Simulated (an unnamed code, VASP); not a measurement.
# Two plane-wave programs on NbP

The input POSCAR:

```
NbP
1.0
   -1.6523221481      1.6523221481      5.6741199115
    1.6523221481     -1.6523221481      5.6741199115
    1.6523221481      1.6523221481     -5.6741199115
Nb P
2 2
Direct
    0.7498223615      0.7498223615      0.0000000000
    0.4998223615      0.9998223615      0.5000000000
    0.3328062135      0.3328062135      0.0000000000
    0.0828062135      0.5828062135      0.5000000000
```

Contents of INCAR.step1:

```
PREC = Accurate
ENCUT = 520
ISMEAR = -1
SIGMA = 0.02
LREAL = False
LASPH = True
NELM = 100
NBANDS = 26
GGA = PE
ALGO = Normal
EDIFF = 1E-4
LWAVE = True
LCHARG = False
```

The input INCAR.step2:

```
PREC = Accurate
ENCUT = 520
EDIFF = 1E-6
ISMEAR = -1
SIGMA = 0.02
LREAL = False
LASPH = True
NELM = 100
ALGO = Normal
ISIF = 2
LWAVE = False
LCHARG = False
METAGGA = R2SCAN
LMIXTAU = True
NBANDS = 26
ISTART = 1
```

File KPOINTS:

```
regular mesh
0
Gamma
  8 8 8
```

Input for the unnamed code:

```yaml
crystal:
  lattice:
    - [-1.6523221481, 1.6523221481, 5.6741199115]
    - [1.6523221481, -1.6523221481, 5.6741199115]
    - [1.6523221481, 1.6523221481, -5.6741199115]
  atoms:
    - { symbol: Nb, position: [0.7498223615, 0.7498223615, 0.0] }
    - { symbol: Nb, position: [0.4998223615, 0.9998223615, 0.5] }
    - { symbol: P, position: [0.3328062135, 0.3328062135, 0.0] }
    - { symbol: P, position: [0.0828062135, 0.5828062135, 0.5] }
kpoints:
  mp_grid: { grid: [8, 8, 8] }
hamiltonian:
  xc: r2scan
scf:
  occupations: { method: fermi_dirac, width: 0.02 }
  n_extra_bands: 5
output:
  forces: true
  stress: true
  eigenvalues: true
```

Alike in both runs: task single point; functional r2SCAN; k mesh 8 × 8 × 8; occupations fermi-dirac, width 0.02 eV; no spin polarisation.

```csv
,VASP,unnamed code
version,VASP 6.6.1,unnamed code
potentials or method,"VASP PAW PBE potentials, release 64 (Nb_sv, P)","plane waves, PAW"
plane-wave cutoff (eV),520,500
valence electrons in the cell,36,36
```

|  | VASP | unnamed code | unnamed code less VASP |
| --- | --- | --- | --- |
| pressure (GPa) | 6.0 | 6.4 | +0.45 |
| traceless stress, the component that is largest in VASP (GPa) | -0.46 | -0.50 | -0.046 |
| rms of the force components (eV/Å) | 0.010 | 0.011 | +0.0008 |

VASP's potentials were made for PBE, not for r2SCAN. Atom by atom the forces differ by 0.001 eV/Å (rms over components).

How long it took:

|  | unnamed code | VASP |
| --- | --- | --- |
| wall time | 18 s | not given |
| run on | 2 threads | 1 core |
| processor | Intel Xeon at 2.5 GHz (Skylake/Cascade Lake) | Intel Xeon 8259CL |
| launch command | `dft run input.yaml --threads 2 --pin off --max-ram 3686MiB --backend cpu --events-out ev --progress --plain --runs-dir out` | `mpirun -np 1 vasp_std > vasp.out` |

Each time is that of a single run on a host shared with other jobs, which can slow it. A time includes anything else that the run computed. The unnamed code was a development build.
